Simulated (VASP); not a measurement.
# Ru (Im-3m) in VASP: single point with PBE

Aim: the single point of Ru with PBE.

All numbers are computed with VASP 6.6.1; they aren't measurements. Logs are shortened: lines on timing, memory, paths and dates and some standing lists are left out, and cuts for length are marked.

**1. The cell of the first run**

The structure is cubic, space group Im-3m (No. 229). The conventional cell has a = 6.901 Å, b = 6.901 Å, c = 6.901 Å, α = 90.00°, β = 90.00°, γ = 90.00°.

This isn't the form of Ru at room conditions, which is hcp.

**2. Single point, PBE**

File POSCAR:

```
Ru
1.0
   -3.4506650000      3.4506650000      3.4506650000
    3.4506650000     -3.4506650000      3.4506650000
    3.4506650000      3.4506650000     -3.4506650000
Ru
1
Direct
    0.0000000000      0.0000000000      0.0000000000
```

File INCAR.step1:

```
SYSTEM = Ru
PREC = Accurate ; ENCUT = 400
EDIFF = 1E-6 ; ISMEAR = -1
SIGMA = 0.1 ; LREAL = .False.
LASPH = .True. ; NELM = 120
ALGO = Normal ; ISIF = 2
LWAVE = .False. ; LCHARG = .True.
LMAXMIX = 4 ; GGA = PE
NBANDS = 13 ; GGA_COMPAT = .False.
NEDOS = 2001 ; LORBIT = 11
```

File KPOINTS.step1:

```
Automatic mesh
0
Gamma
  7 7 7
  0 0 0
```

File INCAR.step2:

```
SYSTEM = Ru
PREC = Accurate ; ENCUT = 400
EDIFF = 1E-6 ; ISMEAR = -5
SIGMA = 0.1 ; LREAL = .False.
LASPH = .True. ; NELM = 120
ALGO = Normal ; ISIF = 2
LWAVE = .False. ; LCHARG = .False.
LMAXMIX = 4 ; GGA = PE
LORBIT = 11 ; NEDOS = 1001
ICHARG = 11 ; GGA_COMPAT = .False.
```

File KPOINTS.step2:

```
Automatic mesh
0
Gamma
  11 11 11
  0 0 0
```

Potentials or basis: VASP PAW PBE potentials, release 64 (Ru_pv).

Started as:

```
cat potpaw_PBE.64/Ru_pv/POTCAR > POTCAR
cp INCAR.step1 INCAR
cp KPOINTS.step1 KPOINTS
mpirun -np 1 vasp_std > vasp.out
cp INCAR.step2 INCAR
cp KPOINTS.step2 KPOINTS
mpirun -np 1 vasp_std > vasp.out
```

OUTCAR:

```text
SYSTEM = Ru
   PREC = Accurate
   ENCUT = 400
   EDIFF = 1E-6
   ISMEAR = -5
   LREAL = .False.
   LASPH = .True.
   NELM = 120
   ISIF = 2
   GGA = PE
   LORBIT = 11
   ICHARG = 11

 ion  position               nearest neighbor table
   1  0.000  0.000  0.000-

  LATTYP: Found a body centered cubic cell.
 ALAT       =     6.9013300000

  Lattice vectors:

 A1 = (  -3.4506650000,   3.4506650000,   3.4506650000)
 A2 = (   3.4506650000,  -3.4506650000,   3.4506650000)
 A3 = (   3.4506650000,   3.4506650000,  -3.4506650000)

Analysis of symmetry for initial positions (statically):
=====================================================================
 Subroutine PRICEL returns:
 Original cell was already a primitive cell.

 Routine SETGRP: Setting up the symmetry group for a
 body centered cubic supercell.

 Subroutine GETGRP returns: Found 48 space group operations
 (whereof 48 operations were pure point group operations)
 out of a pool of 48 trial point group operations.

The static configuration has the point symmetry O_h .

Analysis of symmetry for dynamics (positions and initial velocities):
=====================================================================
 Subroutine PRICEL returns:
 Original cell was already a primitive cell.

 Routine SETGRP: Setting up the symmetry group for a
 body centered cubic supercell.

 Subroutine GETGRP returns: Found 48 space group operations
 (whereof 48 operations were pure point group operations)
 out of a pool of 48 trial point group operations.

The dynamic configuration has the point symmetry O_h .

 Subroutine INISYM returns: Found 48 space group operations
 (whereof 48 operations are pure point group operations),
 and found     1 'primitive' translations

----------------------------------------------------------------------------------------

                                     Primitive cell

  volume of cell :     164.3495

  direct lattice vectors                    reciprocal lattice vectors
    -3.450665000  3.450665000  3.450665000     0.000000000  0.144899606  0.144899606
     3.450665000 -3.450665000  3.450665000     0.144899606  0.000000000  0.144899606
     3.450665000  3.450665000 -3.450665000     0.144899606  0.144899606  0.000000000

[... 82 lines left out ...]
   NELM   =    120;   NELMIN=  2; NELMDL=  0     # of ELM steps
   EDIFF  = 0.1E-05   stopping-criterion for ELM
   LREAL  =      F    real-space projection
   EDIFFG = 0.1E-04   stopping-criterion for IOM
   NSW    =      0    number of steps for IOM
   IBRION =     -1    ionic relax: 0-MD 1-quasi-New 2-CG
   NFREE  =      0    steps in history (QN), initial steepest desc. (CG)
   ISIF   =      2    stress and relaxation
   ISYM   =      2    0-nonsym 1-usesym 2-fastsym
   POTIM  = 0.5000    time-step for ionic-motion
   TEBEG  =    0.0;   TEEND  =   0.0 temperature during run
   PSTRESS=    0.0 pullay stress
   NELECT =      14.0000    total number of electrons
   NUPDOWN=      -1.0000    fix difference up-down
   EMIN   =  10.00;   EMAX   =-10.00  energy-range for DOS
   EFERMI =   0.00;   METHOD = LEGACY
   ISMEAR =    -5;   SIGMA  =   0.10  broadening in eV -4-tet -1-fermi 0-gaus
   EFERMI_NEDOS =   21; number of points for ismear=-14 and -15
   IALGO  =     38    algorithm
   IMIX   =      4    mixing-type and parameters
     AMIX     =   0.40;   BMIX     =  1.00
     AMIX_MAG =   1.60;   BMIX_MAG =  1.00
  volume/ion in A,a.u.               =     164.35      1109.09
  Fermi-wavevector in a.u.,A,eV,Ry     =   0.720324  1.361215  7.059615  0.518867
  Thomas-Fermi vector in A             =   1.809747
   LORBIT       =     11    0 simple, 1 ext, 2 COOP (PROOUT), +10 PAW based schemes
   GGA     = PE    functional components
   LHFCALC =     F    Hartree Fock is set to
   AEXX    =    0.0000 exact exchange contribution
   IVDW    =     0    specifies the selected vdW correction
   LEPSILON=     F    determine dielectric tensor
   LRPA    =     F    only Hartree local field effects (RPA)
 non-spin polarized calculation
 Fermi weights with tetrahedron method with Bloechl corrections
  energy-cutoff  :      400.00
  volume of cell :      164.35
 maximum number of plane-waves:      3043

 number of electron      14.0000006 magnetization

 Free energy of the ion-electron system (eV)
  ---------------------------------------------------
  ext. energy  EPLUGINS =         0.00000000
  ---------------------------------------------------
  free energy    TOTEN  =        -0.64637889 eV

  energy without entropy =       -0.64637889  energy(sigma->0) =       -0.64637889

 E-fermi :  -2.6457     XC(G=0):  -3.6504

 val. band max:       -2.6401719373   @ k =  -0.3636   0.3636   0.3636
 cond. band min:      -2.6460613831   @ k =   0.1818   0.1818   0.1818
 fundamental gap:     -0.0058894458
 Fermi energy:        -2.6456760410

 k-point     1 :       0.0000    0.0000    0.0000
  band No.  band energies     occupation
      1     -43.5357      2.00000
      2     -43.5357      2.00000
      3     -43.5357      2.00000
      4      -2.9947      2.00000
      5      -2.6872      2.00000
      6      -2.6872      2.00000
      7      -2.6872      2.00000
      8      -2.6454      1.94132
      9      -2.6454      0.00000
     10       2.5513      0.00000
     11       2.5513      0.00000
[... 309 lines left out ...]
 k-point    24 :       0.3636    0.1818    0.0909
  band No.  band energies     occupation
      1     -43.5355      2.00000
      2     -43.5355      2.00000
      3     -43.5354      2.00000
      4      -2.7045      2.00000
      5      -2.6889      2.00000
      6      -2.6480      2.00000
      7      -2.6469      2.18870
      8      -2.6394     -0.00143
      9      -2.1599      0.00000
     10       0.0856      0.00000
     11       0.9027      0.00000

 [... further k-points ...]
[... 5 lines left out ...]
  --------------------------------------------------------------------------------------
  -------------------------------------------------------------------------------------
  Total        1.1780314      1.1780314      1.1780314      0.0000000      0.0000000      0.0000000
  in kB       11.4841552     11.4841552     11.4841552      0.0000000      0.0000000      0.0000000
  external PRESSURE =      11.4841552 kB  Pullay stress =       0.0000000 kB

 VOLUME and BASIS-vectors are now :
 -----------------------------------------------------------------------------
  energy-cutoff  :      400.00
  volume of cell :      164.35
      direct lattice vectors                 reciprocal lattice vectors
    -3.450665000  3.450665000  3.450665000     0.000000000  0.144899606  0.144899606
     3.450665000 -3.450665000  3.450665000     0.144899606  0.000000000  0.144899606
     3.450665000  3.450665000 -3.450665000     0.144899606  0.144899606  0.000000000

 POSITION                                       TOTAL-FORCE (eV/Angst)
 -----------------------------------------------------------------------------------
      0.00000      0.00000      0.00000        -0.000000     -0.000000     -0.000000
 -----------------------------------------------------------------------------------
    total drift:                                0.000000      0.000000     -0.000000

  FREE ENERGIE OF THE ION-ELECTRON SYSTEM (eV)
  ---------------------------------------------------
  free  energy   TOTEN  =        -0.6463788914 eV

  energy  without entropy=       -0.6463788914  energy(sigma->0) =       -0.64637889

 total charge

# of ion       s       p       d       tot
------------------------------------------
    1        0.070   5.968   6.382  12.421
```

It took 56 s on 1 thread of Intel Xeon (Emerald Rapids), shared host; peak memory 0.25 GiB.

Results:

```yaml
Valence_electrons_inside_the_program's_atomic_spheres: Ru 12.42
```

Caveat: the nearest neighbours stand farther apart than a usual bond.
